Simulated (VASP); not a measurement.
# CaO (Fm-3m) in VASP: relaxation of cell and atoms with LDA

Aim: the relaxation of cell and atoms of CaO with LDA.

Program: VASP 6.6.1. These are calculated values, not measurements. Logs are shortened: lines on timing, memory, paths and dates and some standing lists are left out, and cuts for length are marked.

## (1) The cell of the first run

The structure is cubic, space group Fm-3m (No. 225). The conventional cell has a = 4.708 Å, b = 4.708 Å, c = 4.708 Å, α = 90.00°, β = 90.00°, γ = 90.00°. Within 3.1 Å of Ca (site symmetry m-3m) lie 6 O at 2.35 Å. O (site symmetry m-3m) has 6 Ca at 2.35 Å within 3.1 Å.

## (2) Relaxation of cell and atoms, LDA

Input file INCAR:

```
SYSTEM = CaO
ALGO = Normal
EDIFF = 1E-7
EDIFFG = -0.001
ENCUT = 600
GGA_COMPAT = .False.
IBRION = 2
ISIF = 3
ISMEAR = 0
LASPH = .True.
LCHARG = .False.
LREAL = .False.
LWAVE = .False.
NELM = 120
NELMIN = 4
NSW = 80
PREC = Accurate
SIGMA = 0.01
```

Input file KPOINTS:

```
k-points
0
Gamma
  8 8 8
  0 0 0
```

Input file POSCAR:

```
CaO
1.0
    0.0000000000      2.3539509275      2.3539509275
    2.3539509275      0.0000000000      2.3539509275
    2.3539509275      2.3539509275      0.0000000000
Ca O
1 1
Direct
    0.0000000000      0.0000000000      0.0000000000
    0.5000000000      0.5000000000      0.5000000000
```

Potentials or basis: VASP PAW LDA potentials, release 64 (Ca_sv, O).

Run with:

```sh
cat potpaw_LDA.64/Ca_sv/POTCAR potpaw_LDA.64/O/POTCAR > POTCAR
mpirun -np 1 vasp_std > vasp.out
```

OUTCAR:

```text
SYSTEM = CaO
   EDIFF = 1E-7
   EDIFFG = -0.001
   ENCUT = 600
   IBRION = 2
   ISIF = 3
   ISMEAR = 0
   LASPH = .True.
   LREAL = .False.
   NELM = 120
   NELMIN = 4
   NSW = 80
   PREC = Accurate

 ion  position               nearest neighbor table
   1  0.000  0.000  0.000-   2 2.35   2 2.35   2 2.35   2 2.35   2 2.35   2 2.35
   2  0.500  0.500  0.500-   1 2.35   1 2.35   1 2.35   1 2.35   1 2.35   1 2.35

  LATTYP: Found a face centered cubic cell.
 ALAT       =     4.7079018550

  Lattice vectors:

 A1 = (   0.0000000000,   2.3539509275,   2.3539509275)
 A2 = (   2.3539509275,   0.0000000000,   2.3539509275)
 A3 = (   2.3539509275,   2.3539509275,   0.0000000000)

Analysis of symmetry for initial positions (statically):
=====================================================================
 Subroutine PRICEL returns:
 Original cell was already a primitive cell.

 Routine SETGRP: Setting up the symmetry group for a
 face centered cubic supercell.

 Subroutine GETGRP returns: Found 48 space group operations
 (whereof 48 operations were pure point group operations)
 out of a pool of 48 trial point group operations.

The static configuration has the point symmetry O_h .

Analysis of symmetry for dynamics (positions and initial velocities):
=====================================================================
 Subroutine PRICEL returns:
 Original cell was already a primitive cell.

 Routine SETGRP: Setting up the symmetry group for a
 face centered cubic supercell.

 Subroutine GETGRP returns: Found 48 space group operations
 (whereof 48 operations were pure point group operations)
 out of a pool of 48 trial point group operations.

The dynamic configuration has the point symmetry O_h .

 Subroutine INISYM returns: Found 48 space group operations
 (whereof 48 operations are pure point group operations),
 and found     1 'primitive' translations

----------------------------------------------------------------------------------------

                                     Primitive cell

  volume of cell :      26.0869

  direct lattice vectors                    reciprocal lattice vectors
     0.000000000  2.353950928  2.353950928    -0.212408846  0.212408846  0.212408846
     2.353950928  0.000000000  2.353950928     0.212408846 -0.212408846  0.212408846
     2.353950928  2.353950928  0.000000000     0.212408846  0.212408846 -0.212408846

  length of vectors
     3.328989327  3.328989327  3.328989327     0.367902913  0.367902913  0.367902913

  position of ions in fractional coordinates (direct lattice)
     0.000000000  0.000000000  0.000000000
     0.500000000  0.500000000  0.500000000

  ion indices of the primitive-cell ions
   primitive index   ion index
                 1           1
                 2           2

----------------------------------------------------------------------------------------

 KPOINTS: k-points

Automatic generation of k-mesh.
 Grid dimensions read from file:
 generate k-points for:    8    8    8

 Generating k-lattice:

  Cartesian coordinates                     Fractional coordinates (reciprocal lattice)
    -0.026551106  0.026551106  0.026551106     0.125000000  0.000000000  0.000000000
     0.026551106 -0.026551106  0.026551106     0.000000000  0.125000000  0.000000000
     0.026551106  0.026551106 -0.026551106     0.000000000  0.000000000  0.125000000

  Length of vectors
     0.045987864  0.045987864  0.045987864

  Shift w.r.t. Gamma in fractional coordinates (k-lattice)
     0.000000000  0.000000000  0.000000000

 Subroutine IBZKPT returns following result:
 ===========================================

 Found     29 irreducible k-points:

 Following reciprocal coordinates:
            Coordinates               Weight
  0.000000  0.000000  0.000000      1.000000
  0.125000  0.000000  0.000000      8.000000
  0.250000  0.000000  0.000000      8.000000
  0.375000  0.000000  0.000000      8.000000
  0.500000  0.000000  0.000000      4.000000
  0.125000  0.125000  0.000000      6.000000
[... 16 lines left out ...]
  0.500000  0.250000  0.125000     48.000000
 -0.375000  0.250000  0.125000     24.000000
 [... further k-points ...]
   k-points           NKPTS =     29   k-points in BZ     NKDIM =     29   number of bands    NBANDS=     12
   number of dos      NEDOS =    301   number of ions     NIONS =      2
   total plane-waves  NPLWV =  21952
   dimension x,y,z NGX =    28 NGY =   28 NGZ =   28
   dimension x,y,z NGXF=    56 NGYF=   56 NGZF=   56
   ions per type =               1   1
   NGX,Y,Z   is equivalent  to a cutoff of  13.98, 13.98, 13.98 a.u.
   NGXF,Y,Z  is equivalent  to a cutoff of  27.97, 27.97, 27.97 a.u.
 SYSTEM =  CaO
   PREC   = accura    normal or accurate (medium, high low for compatibility)
   ISTART =      0    job   : 0-new  1-cont  2-samecut
   ICHARG =      2    charge: 1-file 2-atom 10-const
   ISPIN  =      1    spin polarized calculation?
   LNONCOLLINEAR =      F non collinear calculations
   LSORBIT =      F    spin-orbit coupling
   LASPH  =      T    aspherical Exc in radial PAW
   ENCUT  =  600.0 eV  44.10 Ry    6.64 a.u.   6.65  6.65  6.65*2*pi/ulx,y,z
   NELM   =    120;   NELMIN=  4; NELMDL= -5     # of ELM steps
   EDIFF  = 0.1E-06   stopping-criterion for ELM
   LREAL  =      F    real-space projection
   EDIFFG = -.1E-02   stopping-criterion for IOM
   NSW    =     80    number of steps for IOM
   IBRION =      2    ionic relax: 0-MD 1-quasi-New 2-CG
   NFREE  =      1    steps in history (QN), initial steepest desc. (CG)
   ISIF   =      3    stress and relaxation
   ISYM   =      2    0-nonsym 1-usesym 2-fastsym
   POTIM  = 0.5000    time-step for ionic-motion
   TEBEG  =    0.0;   TEEND  =   0.0 temperature during run
   PSTRESS=    0.0 pullay stress
   NELECT =      16.0000    total number of electrons
   NUPDOWN=      -1.0000    fix difference up-down
   EMIN   =  10.00;   EMAX   =-10.00  energy-range for DOS
   EFERMI =   0.00;   METHOD = LEGACY
   ISMEAR =     0;   SIGMA  =   0.01  broadening in eV -4-tet -1-fermi 0-gaus
   EFERMI_NEDOS =   21; number of points for ismear=-14 and -15
   IALGO  =     38    algorithm
   IMIX   =      4    mixing-type and parameters
     AMIX     =   0.40;   BMIX     =  1.00
     AMIX_MAG =   1.60;   BMIX_MAG =  1.00
  volume/ion in A,a.u.               =      13.04        88.02
  Fermi-wavevector in a.u.,A,eV,Ry     =   1.390937  2.628490 26.323265  1.934705
  Thomas-Fermi vector in A             =   2.514824
   LORBIT       =      0    0 simple, 1 ext, 2 COOP (PROOUT), +10 PAW based schemes
   GGA     = CA    functional components
   LHFCALC =     F    Hartree Fock is set to
   AEXX    =    0.0000 exact exchange contribution
   IVDW    =     0    specifies the selected vdW correction
   LEPSILON=     F    determine dielectric tensor
   LRPA    =     F    only Hartree local field effects (RPA)
 conjugate gradient relaxation of ions
 non-spin polarized calculation
 Gauss-broadening in eV      SIGMA  =   0.01
  energy-cutoff  :      600.00
  volume of cell :       26.09
 maximum number of plane-waves:       893
   NGX = 13   NGY = 13   NGZ = 13

--------------------------------------- Ionic step        1  -------------------------------------------

 number of electron      15.9999999 magnetization

 Free energy of the ion-electron system (eV)
  ---------------------------------------------------
  ext. energy  EPLUGINS =         0.00000000
  ---------------------------------------------------
  free energy    TOTEN  =       -14.22306094 eV

  energy without entropy =      -14.22306094  energy(sigma->0) =      -14.22306094

------------------------ aborting loop because EDIFF is reached ----------------------------------------

  FORCE on cell =-STRESS in cart. coord.  units (eV):
  Direction    XX          YY          ZZ          XY          YZ          ZX
  --------------------------------------------------------------------------------------
  -------------------------------------------------------------------------------------
  Total        0.1366204      0.1366204      0.1366204     -0.0000000     -0.0000000      0.0000000
  in kB        8.3908132      8.3908132      8.3908132     -0.0000000     -0.0000000      0.0000000
  external PRESSURE =       8.3908132 kB  Pullay stress =       0.0000000 kB
[... 57 lines left out ...]
  energy  without entropy=      -14.2233698768  energy(sigma->0) =      -14.22336988

--------------------------------------- Ionic step        3  -------------------------------------------

 number of electron      15.9999998 magnetization

 Free energy of the ion-electron system (eV)
  ---------------------------------------------------
  ext. energy  EPLUGINS =         0.00000000
  ---------------------------------------------------
  free energy    TOTEN  =       -14.22349552 eV

  energy without entropy =      -14.22349552  energy(sigma->0) =      -14.22349552

 E-fermi :   2.4749     XC(G=0): -11.3056

 val. band max:        2.3451985804   @ k =   0.0000   0.0000   0.0000
 cond. band min:       5.7704289726   @ k =   0.5000   0.5000   0.0000
 fundamental gap:      3.4252303921
 Fermi energy:         2.4749004668

 k-point     1 :       0.0000    0.0000    0.0000
  band No.  band energies     occupation
      1     -34.5011      2.00000
      2     -15.5001      2.00000
      3     -15.5001      2.00000
      4     -15.5001      2.00000
      5     -12.9724      2.00000
      6       2.3452      2.00000
      7       2.3452      2.00000
      8       2.3452      2.00000
      9       7.3732      0.00000
     10       8.5805      0.00000
     11       8.5805      0.00000
     12       8.5805      0.00000
[... 331 lines left out ...]
 k-point    24 :      -0.3750    0.2500    0.1250
  band No.  band energies     occupation
      1     -34.3360      2.00000
      2     -16.6578      2.00000
      3     -15.8065      2.00000
      4     -15.6596      2.00000
      5     -11.8253      2.00000
      6       0.1535      2.00000
      7       1.1412      2.00000
      8       1.1856      2.00000
      9       9.2016      0.00000
     10       9.2716      0.00000
     11      11.3917      0.00000
     12      11.6856      0.00000

 [... further k-points ...]

------------------------ aborting loop because EDIFF is reached ----------------------------------------

  FORCE on cell =-STRESS in cart. coord.  units (eV):
  Direction    XX          YY          ZZ          XY          YZ          ZX
  --------------------------------------------------------------------------------------
  -------------------------------------------------------------------------------------
  Total        0.0000208      0.0000208      0.0000208      0.0000000      0.0000000     -0.0000000
  in kB        0.0012705      0.0012705      0.0012705      0.0000000      0.0000000     -0.0000000
  external PRESSURE =       0.0012705 kB  Pullay stress =       0.0000000 kB
[... 17 lines left out ...]
  FREE ENERGIE OF THE ION-ELECTRON SYSTEM (eV)
  ---------------------------------------------------
  free  energy   TOTEN  =       -14.2234955159 eV

  energy  without entropy=      -14.2234955159  energy(sigma->0) =      -14.22349552

 reached required accuracy - stopping structural energy minimisation
```

Wall time 35 s (1 thread of Intel Xeon 8481C, shared host); peak memory 0.15 GiB.

What came out:

* Free energy: -14.2235 eV
* Relaxed volume: 13.13 Å³/atom
* Relaxed cell: a = 3.336 Å, b = 3.336 Å, c = 3.336 Å, α = 60.00°, β = 60.00°, γ = 60.00°
* Space group after relaxing (to 0.1 Å): Fm-3m (No. 225)
* Energy gained by relaxing: 0.2 meV/atom
* Ionic steps: 3
* Pressure after relaxing: 0.0 GPa
* Band gap on the k mesh: 3.43 eV (least direct gap 3.79 eV)

Step by step:
| step | energy change (eV) | largest force (eV/Å) | pressure (GPa) | volume (Å³) |
| --- | --- | --- | --- | --- |
| 1 | 0.0000 | 0.0000 | 0.84 | 26.09 |
| 2 | -0.0003 | 0.0000 | -0.44 | 26.35 |
| 3 | -0.0004 | 0.0000 | 0.00 | 26.25 |

Final structure:
```
CELL_PARAMETERS angstrom
0.00000 2.35898 2.35898
2.35898 0.00000 2.35898
2.35898 2.35898 0.00000
ATOMIC_POSITIONS crystal
Ca 0.00000 0.00000 0.00000
O 0.50000 0.50000 0.50000
```

A k mesh can miss the band edges.
